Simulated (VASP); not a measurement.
# Si3As2 (Pmmm) in VASP: notebook

The runs below take Si3As2 through single point, relaxation of cell and atoms, with PBE.

Everything below comes from runs of VASP 6.6.1. Logs are shortened: lines on timing, memory, paths and dates and some standing lists are left out, and cuts for length are marked.

### Step 1. The cell of the first run

It takes space group Pmmm (No. 47, orthorhombic). Conventional cell: a = 3.475 Å, b = 5.990 Å, c = 7.752 Å, α = 90.00°, β = 90.00°, γ = 90.00°. Within 3.1 Å of Si (site symmetry m2m) lie 2 As at 2.35 Å and 3 Si at 2.38 to 2.72 Å. Within 3.2 Å of Si (site symmetry mmm) lie 4 Si at 2.38 Å. As (site symmetry mm2) has 2 Si at 2.35 Å within 3.1 Å.

The cell was generated, and may not be a known phase.

### Step 2. Single point, PBE

INCAR

```
SYSTEM = Si3As2
PREC = Accurate ; ENCUT = 520
EDIFF = 1E-6 ; ISMEAR = 0
SIGMA = 0.1 ; LREAL = .False.
LASPH = .True. ; NELM = 100
ALGO = Normal ; ISIF = 2
LWAVE = .False. ; LCHARG = .True.
GGA = PE ; LELF = .True.
LVHAR = .True. ; NBANDS = 19
```

KPOINTS

```
regular mesh
0
Gamma
  4 4 4
  0 0 0
```

POSCAR

```
Si3As2
1.0
    3.4748107454      0.0000000000      0.0000000000
    0.0000000000      5.9900868379      0.0000000000
    0.0000000000      0.0000000000      7.7516845159
Si As
3 2
Direct
    0.0000000000      0.2273011691      0.5000000000
    0.0000000000      0.7726988309      0.5000000000
    0.5000000000      0.5000000000      0.5000000000
    0.0000000000      0.0000000000      0.7474830279
    0.0000000000      0.0000000000      0.2525169721
```

Potentials or basis: VASP PAW PBE potentials, release 64 (Si, As).

The run is started by

```console
$ cat potpaw_PBE.64/Si/POTCAR potpaw_PBE.64/As/POTCAR > POTCAR
$ mpirun -np 1 vasp_std > vasp.out
```

OUTCAR:

```text
SYSTEM = Si3As2
   PREC = Accurate
   ENCUT = 520
   EDIFF = 1E-6
   ISMEAR = 0
   LREAL = .False.
   LASPH = .True.
   NELM = 100
   ISIF = 2
   GGA = PE

 ion  position               nearest neighbor table
   1  0.000  0.227  0.500-   4 2.35   5 2.35   3 2.38   3 2.38   2 2.72
   2  0.000  0.773  0.500-   4 2.35   5 2.35   3 2.38   3 2.38   1 2.72
   3  0.500  0.500  0.500-   1 2.38   2 2.38   1 2.38   2 2.38
   4  0.000  0.000  0.747-   1 2.35   2 2.35
   5  0.000  0.000  0.253-   1 2.35   2 2.35

  LATTYP: Found a simple orthorhombic cell.
 ALAT       =     3.4748107454
 B/A-ratio  =     1.7238598810
 C/A-ratio  =     2.2308220746

  Lattice vectors:

 A1 = (   3.4748107454,   0.0000000000,   0.0000000000)
 A2 = (   0.0000000000,   5.9900868379,   0.0000000000)
 A3 = (   0.0000000000,   0.0000000000,   7.7516845159)

Analysis of symmetry for initial positions (statically):
=====================================================================
 Subroutine PRICEL returns:
 Original cell was already a primitive cell.

 Routine SETGRP: Setting up the symmetry group for a
 simple orthorhombic supercell.

 Subroutine GETGRP returns: Found  8 space group operations
 (whereof  8 operations were pure point group operations)
 out of a pool of  8 trial point group operations.

The static configuration has the point symmetry D_2h.

Analysis of symmetry for dynamics (positions and initial velocities):
=====================================================================
 Subroutine PRICEL returns:
 Original cell was already a primitive cell.

 Routine SETGRP: Setting up the symmetry group for a
 simple orthorhombic supercell.

 Subroutine GETGRP returns: Found  8 space group operations
 (whereof  8 operations were pure point group operations)
 out of a pool of  8 trial point group operations.

The dynamic configuration has the point symmetry D_2h.

 Subroutine INISYM returns: Found  8 space group operations
 (whereof  8 operations are pure point group operations),
 and found     1 'primitive' translations

----------------------------------------------------------------------------------------

                                     Primitive cell

  volume of cell :     161.3468

[... 92 lines left out ...]
   ENCUT  =  520.0 eV  38.22 Ry    6.18 a.u.   6.46 11.14 14.41*2*pi/ulx,y,z
   NELM   =    100;   NELMIN=  2; NELMDL= -5     # of ELM steps
   EDIFF  = 0.1E-05   stopping-criterion for ELM
   LREAL  =      F    real-space projection
   EDIFFG = 0.1E-04   stopping-criterion for IOM
   NSW    =      0    number of steps for IOM
   IBRION =     -1    ionic relax: 0-MD 1-quasi-New 2-CG
   NFREE  =      0    steps in history (QN), initial steepest desc. (CG)
   ISIF   =      2    stress and relaxation
   ISYM   =      2    0-nonsym 1-usesym 2-fastsym
   POTIM  = 0.5000    time-step for ionic-motion
   TEBEG  =    0.0;   TEEND  =   0.0 temperature during run
   PSTRESS=    0.0 pullay stress
   NELECT =      22.0000    total number of electrons
   NUPDOWN=      -1.0000    fix difference up-down
   EMIN   =  10.00;   EMAX   =-10.00  energy-range for DOS
   EFERMI =   0.00;   METHOD = LEGACY
   ISMEAR =     0;   SIGMA  =   0.10  broadening in eV -4-tet -1-fermi 0-gaus
   EFERMI_NEDOS =   21; number of points for ismear=-14 and -15
   IALGO  =     38    algorithm
   IMIX   =      4    mixing-type and parameters
     AMIX     =   0.40;   BMIX     =  1.00
     AMIX_MAG =   1.60;   BMIX_MAG =  1.00
  volume/ion in A,a.u.               =      32.27       217.76
  Fermi-wavevector in a.u.,A,eV,Ry     =   0.842615  1.592311  9.660126  0.709999
  Thomas-Fermi vector in A             =   1.957349
   LORBIT       =      0    0 simple, 1 ext, 2 COOP (PROOUT), +10 PAW based schemes
   GGA     = PE    functional components
   LHFCALC =     F    Hartree Fock is set to
   AEXX    =    0.0000 exact exchange contribution
   IVDW    =     0    specifies the selected vdW correction
   LEPSILON=     F    determine dielectric tensor
   LRPA    =     F    only Hartree local field effects (RPA)
 non-spin polarized calculation
 Gauss-broadening in eV      SIGMA  =   0.10
  energy-cutoff  :      520.00
  volume of cell :      161.35
 maximum number of plane-waves:      4376
 NGX is ok and might be reduce to    28

 number of electron      21.9999998 magnetization

 Free energy of the ion-electron system (eV)
  ---------------------------------------------------
  ext. energy  EPLUGINS =         0.00000000
  ---------------------------------------------------
  free energy    TOTEN  =       -23.22120977 eV

  energy without entropy =      -23.20793872  energy(sigma->0) =      -23.21457425

 E-fermi :   1.8461     XC(G=0):  -7.2255

 val. band max:        1.8262832508   @ k =   0.5000   0.2500   0.0000
 cond. band min:       1.8884241561   @ k =   0.5000   0.2500   0.2500
 fundamental gap:      0.0621409054
 Fermi energy:         1.8461088165

 k-point     1 :       0.0000    0.0000    0.0000
  band No.  band energies     occupation
      1     -11.0825      2.00000
      2      -8.9724      2.00000
      3      -7.8846      2.00000
      4      -6.1715      2.00000
      5      -3.8560      2.00000
      6      -1.4714      2.00000
[... 505 lines left out ...]
      6      -2.9307      2.00000
[... 11 lines left out ...]
     18       6.9386      0.00000
     19       7.1908      0.00000

 [... further k-points ...]

------------------------ aborting loop because EDIFF is reached ----------------------------------------

  FORCE on cell =-STRESS in cart. coord.  units (eV):
  Direction    XX          YY          ZZ          XY          YZ          ZX
  --------------------------------------------------------------------------------------
  -------------------------------------------------------------------------------------
  Total       -0.0289699      0.2545572      0.4227875      0.0000000      0.0000000      0.0000000
  in kB       -0.2876722      2.5277582      4.1982889      0.0000000      0.0000000      0.0000000
  external PRESSURE =       2.1461250 kB  Pullay stress =       0.0000000 kB

 VOLUME and BASIS-vectors are now :
 -----------------------------------------------------------------------------
  energy-cutoff  :      520.00
  volume of cell :      161.35
      direct lattice vectors                 reciprocal lattice vectors
     3.474810745  0.000000000  0.000000000     0.287785457  0.000000000  0.000000000
     0.000000000  5.990086838  0.000000000     0.000000000  0.166942488  0.000000000
     0.000000000  0.000000000  7.751684516     0.000000000  0.000000000  0.129004218

 POSITION                                       TOTAL-FORCE (eV/Angst)
 -----------------------------------------------------------------------------------
      0.00000      1.36155      3.87584        -0.000000      0.039924     -0.000000
      0.00000      4.62853      3.87584         0.000000     -0.039924     -0.000000
      1.73741      2.99504      3.87584        -0.000000     -0.000000     -0.000000
      0.00000      0.00000      5.79425         0.000000     -0.000000      0.056003
      0.00000      0.00000      1.95743        -0.000000      0.000000     -0.056003
 -----------------------------------------------------------------------------------
    total drift:                               -0.000000     -0.000000      0.000000

  FREE ENERGIE OF THE ION-ELECTRON SYSTEM (eV)
  ---------------------------------------------------
  free  energy   TOTEN  =       -23.2212097744 eV

  energy  without entropy=      -23.2079387239  energy(sigma->0) =      -23.21457425
```

OSZICAR:

```text
N       E                     dE             d eps       ncg     rms          rms(c)
DAV:   1     0.768407363531E+02    0.76841E+02   -0.80056E+03  1026   0.907E+02
DAV:   2    -0.178369834500E+02   -0.94678E+02   -0.91541E+02  1354   0.148E+02
DAV:   3    -0.236901780680E+02   -0.58532E+01   -0.57929E+01  1291   0.369E+01
DAV:   4    -0.238045927969E+02   -0.11441E+00   -0.11429E+00  1439   0.605E+00
DAV:   5    -0.238073904235E+02   -0.27976E-02   -0.27974E-02  1453   0.876E-01    0.659E+00
DAV:   6    -0.233568477252E+02    0.45054E+00   -0.60174E-01  1215   0.321E+00    0.366E+00
DAV:   7    -0.232236757046E+02    0.13317E+00   -0.32173E-01  1218   0.241E+00    0.973E-01
DAV:   8    -0.232172914088E+02    0.63843E-02   -0.37103E-02  1295   0.902E-01    0.359E-01
DAV:   9    -0.232181460402E+02   -0.85463E-03   -0.52233E-03  1194   0.324E-01    0.183E-01
DAV:  10    -0.232199922964E+02   -0.18463E-02   -0.15207E-03  1128   0.177E-01    0.720E-02
DAV:  11    -0.232210033905E+02   -0.10111E-02   -0.50752E-04  1157   0.115E-01    0.373E-02
DAV:  12    -0.232212053695E+02   -0.20198E-03   -0.25544E-04  1100   0.780E-02    0.963E-03
DAV:  13    -0.232212090244E+02   -0.36548E-05   -0.22991E-05  1189   0.306E-02    0.574E-03
DAV:  14    -0.232212097744E+02   -0.74999E-06   -0.36985E-06  1126   0.138E-02
   1 F= -.23221210E+02 E0= -.23214574E+02  d E =-.132711E-01
```

stdout:

```text
POSCAR found type information on POSCAR SiAs
 POSCAR found :  2 types and       5 ions
 scaLAPACK will be used
 LDA part: xc-table for (Slater+PW92), standard interpolation
 POSCAR, INCAR and KPOINTS ok, starting setup
 FFT: planning ... GRIDC
 FFT: planning ... GRID_SOFT
 FFT: planning ... GRID
 WAVECAR not read
 entering main loop
```

It took 3.2 min on 1 thread of Intel Xeon 8259CL, shared host; peak memory 0.28 GiB.

What came out:

- Free energy: -23.2212 eV
- Pressure: 0.2 GPa
- Largest force: 0.056 eV/Å
- Band gap on the k mesh: zero (bands 11 and 12 overlap by 2.79 eV)

Forces on the atoms (eV/Å):
```
Si   0.000  0.040  0.000
Si   0.000 -0.040  0.000
Si   0.000  0.000  0.000
As   0.000  0.000  0.056
As   0.000  0.000 -0.056
```

Stress tensor (GPa, compression positive):
```
-0.03  0.00  0.00
 0.00  0.25  0.00
 0.00  0.00  0.42
```

Levels at points of the mesh, in eV from the Fermi level:
```csv
k point,band 8,band 9,band 10,band 11,band 12,band 13,band 14,band 15
"(0.00, 0.00, 0.00)",-1.42,-0.88,-0.84,1.57,1.81,2.10,2.20,2.47
"(0.50, 0.00, 0.00)",-3.14,-2.47,-2.47,-1.19,0.71,0.76,1.28,2.02
"(0.00, 0.50, 0.00)",-1.75,-0.87,-0.18,0.48,0.83,1.84,2.63,2.81
"(0.50, 0.50, 0.00)",-2.26,-2.22,-1.64,-1.27,-1.05,-0.04,2.51,2.75
"(0.00, 0.00, 0.50)",-1.42,-1.40,-0.74,1.63,1.71,2.19,2.20,3.62
"(0.50, 0.00, 0.50)",-3.05,-2.64,-2.52,-1.99,0.64,0.91,1.73,1.82
"(0.00, 0.50, 0.50)",-2.73,-0.87,-0.15,0.40,1.38,1.73,2.63,3.05
"(0.50, 0.50, 0.50)",-2.45,-2.19,-1.91,-1.51,-1.07,-0.07,2.51,3.19
```

Caveat: the k points lie up to 0.45 Å⁻¹ apart, too coarse for converged energies and pressures of a metal; this functional lacks dispersion, which binds layers or chains, so the pressure and a relaxed spacing across them are unreliable.

(Part 1 of 2 ends here.)

The gap in the log of VASP goes by the Fermi energy; the results here count the filled bands.